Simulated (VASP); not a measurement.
# As (Cmce) in VASP: a series of runs

The runs below take As through single point, with LDA.

Program: VASP 6.6.1. These are calculated values, not measurements. Logs are shortened: lines on timing, memory, paths and dates and some standing lists are left out, and cuts for length are marked.

### Step 1. The cell of the first run

It takes space group Cmce (No. 64, orthorhombic). The conventional cell has a = 3.762 Å, b = 10.897 Å, c = 4.280 Å, α = 90.00°, β = 90.00°, γ = 90.00°. Within 3.3 Å of As (site symmetry m) lie 5 As at 2.50 to 3.21 Å.

### Step 2. Single point, LDA (21.93 Å³/atom)

Contents of INCAR:

```
SYSTEM = As
PREC = Accurate
ENCUT = 520
EDIFF = 1E-7
ISMEAR = -1
SIGMA = 0.1
LREAL = .FALSE.
LASPH = .TRUE.
NELM = 60
ALGO = Normal
ISIF = 2
LWAVE = .FALSE.
LCHARG = .TRUE.
LELF = .TRUE.
LVHAR = .TRUE.
NBANDS = 18
```

Contents of KPOINTS:

```
Automatic mesh
0
G
  10 10 9
  0 0 0
```

Contents of POSCAR:

```
As
1.0
    1.8808071080     -5.4485601726      0.0000000000
    1.8808071080      5.4485601726      0.0000000000
    0.0000000000      0.0000000000      4.2795675834
As
4
Direct
    0.1126981204      0.8873018796      0.9457082203
    0.6126981204      0.3873018796      0.5542917797
    0.8873018796      0.1126981204      0.0542917797
    0.3873018796      0.6126981204      0.4457082203
```

Potentials or basis: VASP PAW LDA potentials, release 64 (As).

Started as:

```bash
$ cat potpaw_LDA.64/As/POTCAR > POTCAR
$ mpirun -np 1 vasp_std > vasp.out
```

OUTCAR:

```text
SYSTEM = As
   PREC = Accurate
   ENCUT = 520
   EDIFF = 1E-7
   ISMEAR = -1
   LREAL = .FALSE.
   LASPH = .TRUE.
   NELM = 60
   ISIF = 2

 ion  position               nearest neighbor table
   1  0.113  0.887  0.946-   3 2.50   2 2.52   2 2.52
   2  0.613  0.387  0.554-   4 2.50   1 2.52   1 2.52
   3  0.887  0.113  0.054-   1 2.50   4 2.52   4 2.52
   4  0.387  0.613  0.446-   2 2.50   3 2.52   3 2.52

  LATTYP: Found a base centered orthorhombic cell.
 ALAT       =     3.7616142160
 B/A-ratio  =     2.8969266170
 C/A-ratio  =     1.1376944412

  Lattice vectors:

 A1 = (   1.8808071080,  -5.4485601726,   0.0000000000)
 A2 = (   1.8808071080,   5.4485601726,   0.0000000000)
 A3 = (   0.0000000000,   0.0000000000,   4.2795675834)

Analysis of symmetry for initial positions (statically):
=====================================================================
 Subroutine PRICEL returns:
 Original cell was already a primitive cell.

 Routine SETGRP: Setting up the symmetry group for a
 base centered orthorhombic supercell.

 Subroutine GETGRP returns: Found  8 space group operations
 (whereof  4 operations were pure point group operations)
 out of a pool of  8 trial point group operations.

The static configuration has the point symmetry C_2h.
 The point group associated with its full space group is D_2h.

Analysis of symmetry for dynamics (positions and initial velocities):
=====================================================================
 Subroutine PRICEL returns:
 Original cell was already a primitive cell.

 Routine SETGRP: Setting up the symmetry group for a
 base centered orthorhombic supercell.

 Subroutine GETGRP returns: Found  8 space group operations
 (whereof  4 operations were pure point group operations)
 out of a pool of  8 trial point group operations.

The dynamic configuration has the point symmetry C_2h.
 The point group associated with its full space group is D_2h.

 Subroutine INISYM returns: Found  8 space group operations
 (whereof  4 operations are pure point group operations),
 and found     1 'primitive' translations

----------------------------------------------------------------------------------------

                                     Primitive cell

  volume of cell :      87.7114

  direct lattice vectors                    reciprocal lattice vectors
     1.880807108 -5.448560173  0.000000000     0.265843317 -0.091767363  0.000000000
     1.880807108  5.448560173  0.000000000     0.265843317  0.091767363  0.000000000
[... 91 lines left out ...]
   EDIFFG = 0.1E-05   stopping-criterion for IOM
   NSW    =      0    number of steps for IOM
   IBRION =     -1    ionic relax: 0-MD 1-quasi-New 2-CG
   NFREE  =      0    steps in history (QN), initial steepest desc. (CG)
   ISIF   =      2    stress and relaxation
   ISYM   =      2    0-nonsym 1-usesym 2-fastsym
   POTIM  = 0.5000    time-step for ionic-motion
   TEBEG  =    0.0;   TEEND  =   0.0 temperature during run
   PSTRESS=    0.0 pullay stress
   NELECT =      20.0000    total number of electrons
   NUPDOWN=      -1.0000    fix difference up-down
   EMIN   =  10.00;   EMAX   =-10.00  energy-range for DOS
   EFERMI =   0.00;   METHOD = LEGACY
   ISMEAR =    -1;   SIGMA  =   0.10  broadening in eV -4-tet -1-fermi 0-gaus
   EFERMI_NEDOS =   21; number of points for ismear=-14 and -15
   IALGO  =     38    algorithm
   IMIX   =      4    mixing-type and parameters
     AMIX     =   0.40;   BMIX     =  1.00
     AMIX_MAG =   1.60;   BMIX_MAG =  1.00
  volume/ion in A,a.u.               =      21.93       147.98
  Fermi-wavevector in a.u.,A,eV,Ry     =   1.000152  1.890014 13.609974  1.000305
  Thomas-Fermi vector in A             =   2.132490
   LORBIT       =      0    0 simple, 1 ext, 2 COOP (PROOUT), +10 PAW based schemes
   GGA     = CA    functional components
   LHFCALC =     F    Hartree Fock is set to
   AEXX    =    0.0000 exact exchange contribution
   IVDW    =     0    specifies the selected vdW correction
   LEPSILON=     F    determine dielectric tensor
   LRPA    =     F    only Hartree local field effects (RPA)
 non-spin polarized calculation
  energy-cutoff  :      520.00
  volume of cell :       87.71
 maximum number of plane-waves:      2386
 NGX is ok and might be reduce to    48

 number of electron      19.9999998 magnetization

 Free energy of the ion-electron system (eV)
  ---------------------------------------------------
  ext. energy  EPLUGINS =         0.00000000
  ---------------------------------------------------
  free energy    TOTEN  =       -21.34588229 eV

  energy without entropy =      -21.33120110  energy(sigma->0) =      -21.33854170

 E-fermi :   4.8999     XC(G=0): -10.0911

 val. band max:        4.8903519577   @ k =   0.4000   0.4000   0.1111
 cond. band min:       4.9074467498   @ k =   0.5000   0.5000   0.1111
 fundamental gap:      0.0170947921
 Fermi energy:         4.8998895420

 k-point     1 :       0.0000    0.0000    0.0000
  band No.  band energies     occupation
      1      -9.7676      2.00000
      2      -6.8843      2.00000
      3      -4.1738      2.00000
      4      -1.1644      2.00000
      5      -1.0606      2.00000
      6       0.7832      2.00000
[... 481 lines left out ...]
      5       1.0461      2.00000
      6       1.3614      2.00000
[... 10 lines left out ...]
     17      11.1829      0.00000
     18      12.5845      0.00000

 [... further k-points ...]

------------------------ aborting loop because EDIFF is reached ----------------------------------------

  FORCE on cell =-STRESS in cart. coord.  units (eV):
  Direction    XX          YY          ZZ          XY          YZ          ZX
  --------------------------------------------------------------------------------------
  -------------------------------------------------------------------------------------
  Total       -1.4915643     -1.2966558     -1.2899524      0.0000000      0.0000000      0.0000000
  in kB      -27.2456181    -23.6853269    -23.5628807      0.0000000      0.0000000      0.0000000
  external PRESSURE =     -24.8312752 kB  Pullay stress =       0.0000000 kB

 VOLUME and BASIS-vectors are now :
 -----------------------------------------------------------------------------
  energy-cutoff  :      520.00
  volume of cell :       87.71
      direct lattice vectors                 reciprocal lattice vectors
     1.880807108 -5.448560173  0.000000000     0.265843317 -0.091767363  0.000000000
     1.880807108  5.448560173  0.000000000     0.265843317  0.091767363  0.000000000
     0.000000000  0.000000000  4.279567583     0.000000000  0.000000000  0.233668468

 POSITION                                       TOTAL-FORCE (eV/Angst)
 -----------------------------------------------------------------------------------
      1.88081      4.22048      4.04722         0.000000      0.162850     -0.131718
      1.88081     -1.22808      2.37213         0.000000      0.162850      0.131718
      1.88081     -4.22048      0.23235         0.000000     -0.162850      0.131718
      1.88081      1.22808      1.90744         0.000000     -0.162850     -0.131718
 -----------------------------------------------------------------------------------
    total drift:                               -0.000000     -0.000000      0.000000

  FREE ENERGIE OF THE ION-ELECTRON SYSTEM (eV)
  ---------------------------------------------------
  free  energy   TOTEN  =       -21.3458822894 eV

  energy  without entropy=      -21.3312011033  energy(sigma->0) =      -21.33854170
```

OSZICAR:

```text
N       E                     dE             d eps       ncg     rms          rms(c)
DAV:   1     0.621961983894E+02    0.62196E+02   -0.78773E+03  5580   0.925E+02
DAV:   2    -0.168718828801E+02   -0.79068E+02   -0.76343E+02  7738   0.142E+02
DAV:   3    -0.214163748552E+02   -0.45445E+01   -0.45060E+01  6716   0.348E+01
DAV:   4    -0.214527263715E+02   -0.36352E-01   -0.36322E-01  6688   0.347E+00
DAV:   5    -0.214528820465E+02   -0.15567E-03   -0.15567E-03  6570   0.244E-01    0.488E+00
DAV:   6    -0.213822555613E+02    0.70626E-01   -0.19412E-02  6222   0.691E-01    0.287E+00
DAV:   7    -0.213459561391E+02    0.36299E-01   -0.38194E-02  6044   0.979E-01    0.101E-01
DAV:   8    -0.213458791815E+02    0.76958E-04   -0.89962E-04  6164   0.169E-01    0.384E-02
DAV:   9    -0.213458833451E+02   -0.41637E-05   -0.89043E-05  6824   0.440E-02    0.117E-02
DAV:  10    -0.213458821214E+02    0.12237E-05   -0.41933E-06  6240   0.113E-02    0.591E-03
DAV:  11    -0.213458822946E+02   -0.17317E-06   -0.74478E-07  6400   0.435E-03    0.519E-04
DAV:  12    -0.213458822894E+02    0.52145E-08   -0.25354E-08  3358   0.787E-04
   1 F= -.21345882E+02 E0= -.21338542E+02  d E =-.146812E-01
```

stdout:

```text
POSCAR found type information on POSCAR As
 POSCAR found :  1 types and       4 ions
 scaLAPACK will be used
 LDA part: xc-table for (Slater(with rela. corr.)+CA(PZ))
 , standard interpolation
 POSCAR, INCAR and KPOINTS ok, starting setup
 FFT: planning ... GRIDC
 FFT: planning ... GRID_SOFT
 FFT: planning ... GRID
 WAVECAR not read
 entering main loop
```

Run time: 1.9 min. Hardware: 1 thread of Intel Xeon 6975P-C (Granite Rapids), shared host; peak memory 0.34 GiB.

What came out:

| Quantity | Value |
| --- | --- |
| Free energy | -21.3459 eV |
| Pressure | -2.5 GPa |
| Largest force | 0.209 eV/Å |
| Band gap on the k mesh | zero (bands 10 and 11 overlap by 0.37 eV) |

Forces in eV/Å, atoms in the order of the input:
```
As   0.000  0.163 -0.132
As   0.000  0.163  0.132
As   0.000 -0.163  0.132
As   0.000 -0.163 -0.132
```

Levels at points of the mesh, in eV from the Fermi level:
```
           k point  band 8  band 9  band 10  band 11  band 12  band 13
(0.00, 0.00, 0.00)   -2.23   -1.92    -0.77     2.00     2.46     2.51
(0.50, 0.00, 0.00)   -2.27   -2.01    -2.01     0.84     0.84     1.26
(0.50, 0.50, 0.00)   -1.64   -1.46    -0.49     0.02     2.06     2.29
```

(Part 1 of 2 ends here.)

The gap in the log of VASP goes by the Fermi energy; the results here count the filled bands.